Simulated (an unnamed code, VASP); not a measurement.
# One calculation of Mg, two programs

```
Mg
1.0
     3.20930    0.00000    0.00000
    -1.60465    2.77934    0.00000
     0.00000    0.00000    5.21030
Mg
2
Direct
  0.33333 0.66667 0.25000
  0.66667 0.33333 0.75000
```

Alike in both runs: task relaxation of cell and atoms; functional PBEsol; k mesh 18 × 18 × 8; occupations gaussian, width 0.1 eV; no spin polarisation.

|  | VASP | unnamed code |
| --- | --- | --- |
| version | VASP 6.6.1 | unnamed code |
| potentials or method | VASP PAW PBE potentials, release 64 (Mg) | scalar-relativistic, plane waves, PAW |
| plane-wave cutoff (eV) | 600 | 420 |
| valence electrons in the cell | 4 | 20 |

|  | VASP | unnamed code | unnamed code less VASP |
| --- | --- | --- | --- |
| gap on the k mesh at the Fermi level, each at its own relaxed structure (eV) | none | none | - |
| relaxed volume (Å³/atom) | 22.46 | 22.49 | +0.037 |
| relaxed length of the cell vector where the two differ most in proportion (Å) | 5.109 | 5.114 | +0.0042 |

VASP's potentials were made for PBE, not for PBEsol. A gap of «none» marks a metal or a gap that the smearing closes. VASP's potentials hold 4 valence electrons a cell and the unnamed code's 20, so a difference there can come from the potentials and not from the codes.

Cost of the runs:

- unnamed code: 30 s of wall time on 1 thread of an Intel Xeon Platinum 8259CL (Skylake/Cascade Lake), started by `dft run input.yaml --threads 1 --pin off --max-ram 2560MiB --backend cpu --events-out ev --progress --plain --runs-dir out`.

Each time is that of a single run on a host shared with other jobs, which can slow it. The unnamed code's time covers its whole relaxation, of 5 steps. The unnamed code was a development build. These times show the scale of the cost.
